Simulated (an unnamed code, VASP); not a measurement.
# One calculation of MgSe, two programs

```
Mg Se
1.0
     0.00000    2.90641    2.90641
     2.90641    0.00000    2.90641
     2.90641    2.90641    0.00000
Mg Se
1 1
Direct
  0.00000 0.00000 0.00000
  0.25000 0.25000 0.25000
```

Change from the starting cell: strained cell.

Alike in both runs: functional LDA; k mesh 6 × 6 × 6; occupations gaussian, width 0.02 eV; no spin polarisation.

The unnamed code relaxed the structure, and its values are those at the end. VASP's run is a single point on that final structure, the one shown.

|  | VASP | unnamed code |
| --- | --- | --- |
| version | VASP 6.6.1 | unnamed code |
| potentials or method | VASP PAW LDA potentials, release 64 (Mg, Se), cutoff 600 eV | scalar-relativistic, plane waves, PAW |
| valence electrons in the cell | 8 | 26 |

```csv
,VASP,unnamed code,unnamed code less VASP
gap on the k mesh at the Fermi level (eV),2.70,2.68,-0.019
least direct gap on the mesh (eV),2.70,2.68,-0.019
pressure (GPa),1.5,1.6,+0.15
```

LDA's correlation is that of Perdew and Zunger in VASP and of Perdew and Wang (1992) in the unnamed code. VASP's potentials hold 8 valence electrons a cell and the unnamed code's 26, so a difference there can come from the potentials and not from the codes. The unnamed code's warnings: stress scf threshold loose.

Cost of the runs:

- unnamed code: 0.74 s of wall time on 4 threads of an Intel Xeon Platinum 8488C (Sapphire Rapids), started by `dft run input.yaml --threads 4 --pin off --max-ram 10240MiB --backend cpu --events-out ev --progress --plain --runs-dir out`.

Each run was timed once on a host shared with other jobs, which can slow it. The unnamed code's time covers its whole relaxation. The unnamed code was a development build. These times show the scale of the cost.
